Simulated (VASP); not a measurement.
Wanted: the native input for a VASP 6.6.1 run.

```yaml
Task: single point
Functional: PBEsol
Potentials_or_basis: VASP PAW PBE potentials, release 64 (Co)
Cutoff: 520 eV
k_mesh: 11 × 11 × 15
Occupations: fermi-dirac, width 0.1 eV
Spin: no spin polarisation
Dipole_correction: no
Further_INCAR_settings: ALGO = Normal; EDIFF = 1e-07; NBANDS = 20
```

The structure of Co lies in POSCAR:

```
Co
1.0
    3.8027908595      0.0000000000      0.0000000000
   -1.9013954298      3.2933134896      0.0000000000
    0.0000000000      0.0000000000      2.3292078296
Co
3
Direct
    0.0000000000      1.0000000000      0.0000000000
    0.3333333333      0.6666666667      0.5000000000
    0.6666666667      0.3333333333      0.5000000000
```

This isn't the form of Co at room conditions, which is hcp.

These files were run (other wordings do the same):

INCAR

```
SYSTEM = Co
  PREC = Accurate
  ENCUT = 520
  EDIFF = 1E-7
  ISMEAR = -1
  SIGMA = 0.1
  LREAL = .False.
  LASPH = .True.
  NELM = 100
  ALGO = Normal
  ISIF = 2
  LWAVE = .False.
  LCHARG = .True.
  GGA = PS
  LELF = .True.
  LVHAR = .True.
  NBANDS = 20
```

KPOINTS

```
regular mesh
0
Gamma
  11 11 15
  0 0 0
```

Potentials or basis: VASP PAW PBE potentials, release 64 (Co).

Launch:

```sh
$ cat potpaw_PBE.64/Co/POTCAR > POTCAR
$ mpirun -np 1 vasp_std > vasp.out
```

Results of the run:

* Pressure: 10.9 GPa
* Band gap on the k mesh: zero (an odd number of electrons rules out a gap without spin polarisation)

Caveat: the cell stands under pressure; the PAW data sets were made with another functional, which shifts forces and pressure a little; the run has no spin polarisation.

It took 57 s on 1 thread of Intel(R) Xeon(R) 6975P-C (Granite Rapids), on a shared host, peak memory 0.18 GiB.
